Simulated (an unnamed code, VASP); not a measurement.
# Bi4C in VASP and in the unnamed code

File INCAR:

```
PREC = Accurate
ENCUT = 520
EDIFF = 1E-6
ISMEAR = 0
SIGMA = 0.1
LREAL = F
LASPH = T
NELM = 100
ALGO = Normal
ISIF = 2
LWAVE = F
LCHARG = F
GGA = PE
NBANDS = 40
```

Contents of KPOINTS:

```
regular mesh
0
Gamma
  4 4 2
```

File POSCAR:

```
Bi4C
1.0
    4.5974041000      0.0000000000      0.0000000000
    0.0000000000      4.5974041000      0.0000000000
    0.0000000000      0.0000000000      7.6248542800
Bi C
4 1
Direct
    0.5000000000      0.5000000000      0.0000000000
    0.0000000000      0.0000000000      0.8277948100
    0.0000000000      0.0000000000      0.1722051900
    0.0000000000      0.0000000000      0.5000000000
    0.5000000000      0.5000000000      0.5000000000
```

Input for the unnamed code:

```yaml
crystal:
  lattice:
    - [4.5974041, 0.0, 0.0]
    - [0.0, 4.5974041, 0.0]
    - [0.0, 0.0, 7.62485428]
  atoms:
    - { symbol: Bi, position: [0.5, 0.5, 0.0] }
    - { symbol: Bi, position: [0.0, 0.0, 0.82779481] }
    - { symbol: Bi, position: [0.0, 0.0, 0.17220519] }
    - { symbol: Bi, position: [0.0, 0.0, 0.5] }
    - { symbol: C, position: [0.5, 0.5, 0.5] }
basis:
  ecutwfc: 420
kpoints:
  mp_grid: { grid: [4, 4, 2] }
hamiltonian:
  xc: pbe
scf:
  occupations: { method: gaussian, width: 0.1 }
  lower_state_search: "off"
output:
  forces: true
  stress: true
  eigenvalues: true
```

Alike in both runs: task single point; functional PBE; k mesh 4 × 4 × 2; occupations gaussian, width 0.1 eV; no spin polarisation.

```csv
,VASP,unnamed code
version,VASP 6.6.1,unnamed code
potentials or method,"VASP PAW PBE potentials, release 64 (Bi_d, C)","scalar-relativistic, plane waves, PAW"
plane-wave cutoff (eV),520,420
valence electrons in the cell,64,64
```

```csv
,VASP,unnamed code,unnamed code less VASP
gap on the k mesh at the Fermi level (eV),none,none,-
pressure (GPa),10.9,11.0,+0.17
"traceless stress, the component that is largest in VASP (GPa)",36.57,36.80,+0.230
rms of the force components (eV/Å),0.312,0.317,+0.0044
```

Atom by atom the forces differ by 0.004 eV/Å (rms over components). A gap of «none» marks a metal or a gap that the smearing closes.

The k mesh is coarse, so the values compare programs but aren't converged. Spin-orbit coupling is off throughout.

Cost of the runs:

|  | VASP | unnamed code |
| --- | --- | --- |
| wall time | not given | 3.7 s |
| run on | 1 core | 1 thread |
| processor | virtual AMD Turin | Arm Neoverse V2 |
| launch command | `mpirun -np 1 vasp_std > vasp.out` | `dft run input.yaml --threads 1 --pin off --max-ram 2560MiB --backend cpu --events-out ev --progress --plain --runs-dir out` |

Each run was timed once on a host shared with other jobs, which can slow it. A run may also have computed things that aren't shown. The unnamed code was a development build.
